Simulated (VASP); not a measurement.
# H3C2N in VASP: single point with PBE

Aim: the single point of H3C2N with PBE.

Everything below comes from runs of VASP 6.6.1. Logs are shortened: lines on timing, memory, paths and dates and some standing lists are left out, and cuts for length are marked.

### Step 1. The cell of the first run

The cell holds a disordered packing, 36 atoms: a = 7.774 Å, b = 7.774 Å, c = 7.774 Å, α = 90.00°, β = 90.00°, γ = 90.00°.

### Step 2. Single point, PBE

File INCAR:

```
SYSTEM = H3C2N
ALGO = Normal
EDIFF = 1E-6
ENCUT = 520
GGA = PE
GGA_COMPAT = .False.
ISIF = 2
ISMEAR = -1
LASPH = .True.
LCHARG = .False.
LREAL = Auto
LWAVE = .False.
NBANDS = 72
NELM = 120
PREC = Accurate
SIGMA = 0.02
```

File KPOINTS:

```
k-points
0
Gamma
  1 1 1
  0 0 0
```

File POSCAR:

```
H3C2N
1.0
    7.7738770000      0.0000000000      0.0000000000
    0.0000000000      7.7738770000      0.0000000000
    0.0000000000      0.0000000000      7.7738770000
C N H
12 6 18
Direct
    0.5943752390      1.0022283604      0.8756891831
    0.4622789890      0.9448438662      0.7610874214
    0.7780159115      0.3662008030      0.0852727667
    0.9022010510      0.3997361934      0.2246498112
    0.3823703411      0.4821146514      0.5856279949
    0.4551396941      0.4347766243      0.7525974491
    0.1474939724      0.7544755339      0.1216896022
    0.1949091811      0.9172514564      0.2204048250
    0.8330849588      0.7503334565      0.4049330855
    0.8548630239      0.6725215745      0.5811771913
    1.0135225963      0.1593799336      0.7512853625
    0.8415749310      0.2049685119      0.6632983774
    0.3629077229      0.8933251710      0.6629124695
    0.9747259958      0.4325640861      0.3521151672
    0.4740620414      0.4228906632      0.9006316925
    0.2445112008      1.0147317741      0.3261564339
    0.9025226409      0.6131560867      0.7081537308
    0.7209530071      0.2255759899      0.5750283932
    0.6177869807      1.1356624243      0.8668776210
    0.5521440589      0.9533981564      0.9937769790
    0.7112409934      0.9155405983      0.8379988518
    0.7876764708      0.4788344349     -0.0026627640
    0.8365452656      0.2689777572      0.0064961151
    0.6448391195      0.3544563414      0.1469408379
    0.2582623831      0.4076344403      0.5849719516
    0.3675128896      0.6201152913      0.5391132378
    0.4579182305      0.4176551803      0.4843143260
    0.0532295533      0.7576914325      0.0137769095
    0.2666494466      0.6863113476      0.0668263725
    0.0998472191      0.6461383426      0.2022414299
    0.8004757472      0.8894532291      0.4235209793
    0.9750604492      0.7576528417      0.3695839283
    0.7652037716      0.6952000913      0.2940360389
    0.9792153902      0.0925021067      0.8645621741
    1.0883758516      0.0937627390      0.6492127416
    1.0955280100      0.2743804668      0.7693458489
```

Potentials or basis: VASP PAW PBE potentials, release 64 (C, N, H).

Launch:

```console
> cat potpaw_PBE.64/C/POTCAR potpaw_PBE.64/N/POTCAR potpaw_PBE.64/H/POTCAR > POTCAR
> mpirun -np 1 vasp_gam > vasp.out
```

OUTCAR:

```text
SYSTEM = H3C2N
   EDIFF = 1E-6
   ENCUT = 520
   GGA = PE
   ISIF = 2
   ISMEAR = -1
   LASPH = .True.
   LREAL = Auto
   NELM = 120
   PREC = Accurate

 ion  position               nearest neighbor table
   1  0.594  0.002  0.876-  20 1.05  19 1.06  21 1.17   2 1.43
   2  0.462  0.945  0.761-  13 1.16   1 1.43
   3  0.778  0.366  0.085-  23 1.07  22 1.11  24 1.14   4 1.47
   4  0.902  0.400  0.225-  14 1.17   3 1.47
   5  0.382  0.482  0.586-  27 1.10  25 1.13  26 1.14   6 1.46
   6  0.455  0.435  0.753-  15 1.16   5 1.46
   7  0.147  0.754  0.122-  30 1.11  28 1.11  29 1.15   8 1.53
   8  0.195  0.917  0.220-  16 1.18   7 1.53
   9  0.833  0.750  0.405-  33 1.10  31 1.12  32 1.14  10 1.51
  10  0.855  0.673  0.581-  17 1.15   9 1.51
  11  0.014  0.159  0.751-  34 1.06  36 1.11  35 1.11  12 1.54
  12  0.842  0.205  0.663-  18 1.17  11 1.54
  13  0.363  0.893  0.663-   2 1.16
  14  0.975  0.433  0.352-   4 1.17
  15  0.474  0.423  0.901-   6 1.16
  16  0.245  0.015  0.326-   8 1.18
  17  0.903  0.613  0.708-  10 1.15
[... 17 lines left out ...]
  35  0.088  0.094  0.649-  11 1.11
  36  0.096  0.274  0.769-  11 1.11

  LATTYP: Found a simple cubic cell.
 ALAT       =     7.7738770000

  Lattice vectors:

 A1 = (   7.7738770000,   0.0000000000,   0.0000000000)
 A2 = (   0.0000000000,   7.7738770000,   0.0000000000)
 A3 = (   0.0000000000,   0.0000000000,   7.7738770000)

Analysis of symmetry for initial positions (statically):
=====================================================================
 Subroutine PRICEL returns:
 Original cell was already a primitive cell.

 Routine SETGRP: Setting up the symmetry group for a
 simple cubic supercell.

 Subroutine GETGRP returns: Found  1 space group operations
 (whereof  1 operations were pure point group operations)
 out of a pool of 48 trial point group operations.

The static configuration has the point symmetry C_1 .

Analysis of symmetry for dynamics (positions and initial velocities):
=====================================================================
 Subroutine PRICEL returns:
 Original cell was already a primitive cell.

 Routine SETGRP: Setting up the symmetry group for a
 simple cubic supercell.

 Subroutine GETGRP returns: Found  1 space group operations
 (whereof  1 operations were pure point group operations)
 out of a pool of 48 trial point group operations.
[... 146 lines left out ...]
   LREAL  =      T    real-space projection
   EDIFFG = 0.1E-04   stopping-criterion for IOM
   NSW    =      0    number of steps for IOM
   IBRION =     -1    ionic relax: 0-MD 1-quasi-New 2-CG
   NFREE  =      0    steps in history (QN), initial steepest desc. (CG)
   ISIF   =      2    stress and relaxation
   ISYM   =      2    0-nonsym 1-usesym 2-fastsym
   POTIM  = 0.5000    time-step for ionic-motion
   TEBEG  =    0.0;   TEEND  =   0.0 temperature during run
   PSTRESS=    0.0 pullay stress
   NELECT =      96.0000    total number of electrons
   NUPDOWN=      -1.0000    fix difference up-down
   EMIN   =  10.00;   EMAX   =-10.00  energy-range for DOS
   EFERMI =   0.00;   METHOD = LEGACY
   ISMEAR =    -1;   SIGMA  =   0.02  broadening in eV -4-tet -1-fermi 0-gaus
   EFERMI_NEDOS =   21; number of points for ismear=-14 and -15
   IALGO  =     38    algorithm
   IMIX   =      4    mixing-type and parameters
     AMIX     =   0.40;   BMIX     =  1.00
     AMIX_MAG =   1.60;   BMIX_MAG =  1.00
  volume/ion in A,a.u.               =      13.05        88.07
  Fermi-wavevector in a.u.,A,eV,Ry     =   0.964260  1.822188 12.650666  0.929798
  Thomas-Fermi vector in A             =   2.093876
   LORBIT       =      0    0 simple, 1 ext, 2 COOP (PROOUT), +10 PAW based schemes
   GGA     = PE    functional components
   LHFCALC =     F    Hartree Fock is set to
   AEXX    =    0.0000 exact exchange contribution
   IVDW    =     0    specifies the selected vdW correction
   LEPSILON=     F    determine dielectric tensor
   LRPA    =     F    only Hartree local field effects (RPA)
 non-spin polarized calculation
  energy-cutoff  :      520.00
  volume of cell :      469.80
 maximum number of plane-waves:      6279
 NGX is ok and might be reduce to    60

 number of electron      95.9999999 magnetization

 Free energy of the ion-electron system (eV)
  ---------------------------------------------------
  ext. energy  EPLUGINS =         0.00000000
  ---------------------------------------------------
  free energy    TOTEN  =      -218.27134819 eV

  energy without entropy =     -218.27134819  energy(sigma->0) =     -218.27134819

 E-fermi :  -3.6130     XC(G=0):  -6.6353

 val. band max:       -4.1170935998   @ k =   0.0000   0.0000   0.0000
 cond. band min:       1.8174242547   @ k =   0.0000   0.0000   0.0000
 fundamental gap:      5.9345178544
 Fermi energy:        -3.6129970617

 k-point     1 :       0.0000    0.0000    0.0000
  band No.  band energies     occupation
      1     -19.3488      2.00000
      2     -19.1847      2.00000
      3     -19.1622      2.00000
      4     -19.0955      2.00000
      5     -19.0462      2.00000
      6     -19.0055      2.00000
[... 52 lines left out ...]
     59       3.3538      0.00000
     60       3.5243      0.00000
 [bands above 60 left out]

------------------------ aborting loop because EDIFF is reached ----------------------------------------

  FORCE on cell =-STRESS in cart. coord.  units (eV):
  Direction    XX          YY          ZZ          XY          YZ          ZX
  --------------------------------------------------------------------------------------
  -------------------------------------------------------------------------------------
  Total       -4.6854584     -0.4229835      1.3404746      0.8955518     -1.4174994     -1.5369468
  in kB      -15.9790029     -1.4425172      4.5714730      3.0541353     -4.8341540     -5.2415099
  external PRESSURE =      -4.2833490 kB  Pullay stress =       0.0000000 kB

 VOLUME and BASIS-vectors are now :
 -----------------------------------------------------------------------------
  energy-cutoff  :      520.00
  volume of cell :      469.80
      direct lattice vectors                 reciprocal lattice vectors
     7.773877000  0.000000000  0.000000000     0.128635943  0.000000000  0.000000000
     0.000000000  7.773877000  0.000000000     0.000000000  0.128635943  0.000000000
     0.000000000  0.000000000  7.773877000     0.000000000  0.000000000  0.128635943

 POSITION                                       TOTAL-FORCE (eV/Angst)
 -----------------------------------------------------------------------------------
      4.62060      0.01732      6.80750         1.377635     -2.769046     -1.530287
      3.59370      7.34510      5.91660         0.179422      0.404995     -0.525503
      6.04820      2.84680      0.66290         0.579412      1.645798      1.295360
      7.01360      3.10750      1.74640        -0.723774     -0.249101      0.385091
      2.97250      3.74790      4.55260        -0.169412     -1.201774     -1.108413
      3.53820      3.37990      5.85060        -0.999709      1.928660     -0.506719
[... 28 lines left out ...]
      0.68702      0.72890      5.04690        -0.283682     -0.707918      0.554079
      0.74262      2.13300      5.98080        -0.698572      0.015332      0.529373
 -----------------------------------------------------------------------------------
    total drift:                                0.002169      0.007163     -0.010120

  FREE ENERGIE OF THE ION-ELECTRON SYSTEM (eV)
  ---------------------------------------------------
  free  energy   TOTEN  =      -218.2713481887 eV

  energy  without entropy=     -218.2713481887  energy(sigma->0) =     -218.27134819
```

stdout:

```text
POSCAR found type information on POSCAR C N H
 POSCAR found :  3 types and      36 ions
 scaLAPACK will be used
 LDA part: xc-table for (Slater+PW92), standard interpolation
 POSCAR, INCAR and KPOINTS ok, starting setup
 FFT: planning ... GRIDC
 FFT: planning ... GRID_SOFT
 FFT: planning ... GRID
 WAVECAR not read
 entering main loop
```

It took 1.8 min on 1 thread of Intel Xeon (Emerald Rapids), shared host; peak memory 0.47 GiB.

Results:

```
Free energy            : -218.2713 eV
Pressure               : -0.4 GPa
Largest force          : 3.609 eV/Å
Band gap on the k mesh : 5.93 eV
```

Forces on the atoms (eV/Å):
```
C    1.378 -2.769 -1.530
C    0.179  0.405 -0.526
C    0.579  1.646  1.295
C   -0.724 -0.249  0.385
C   -0.169 -1.202 -1.108
C   -1.000  1.929 -0.507
C    1.326 -0.560 -0.443
C    0.053 -1.386  0.350
C    2.064  1.589  1.532
C   -1.027  0.686 -3.365
C   -1.239  1.746 -2.905
C    1.520 -0.113 -0.381
N   -0.726 -0.347 -0.307
N    0.534 -0.518 -0.700
N    0.136 -0.417  0.231
N   -0.708 -0.594 -1.573
N    0.202 -0.373  1.871
N    0.677 -0.151  0.681
H    0.146  1.103  0.189
H   -0.226 -0.071  2.210
H   -1.013  1.288  0.493
H   -0.495 -0.118  0.307
H   -0.555 -1.079 -0.184
H    1.315 -0.341 -1.066
H    0.350  0.866 -0.347
H    0.082 -0.942  1.355
H    0.046 -0.069  0.076
H    0.411  0.740  0.343
H   -0.736  1.140  0.271
H    0.119  0.807  0.367
H   -0.310 -0.605 -0.103
H   -1.310 -0.048  0.086
H   -0.300 -0.376  0.869
H    0.404 -0.923  1.051
H   -0.284 -0.708  0.554
H   -0.699  0.015  0.529
```

Stress tensor (GPa, compression positive):
```
-1.60  0.31 -0.52
 0.31 -0.14 -0.48
-0.52 -0.48  0.46
```

Caveat: the k points lie up to 0.81 Å⁻¹ apart.
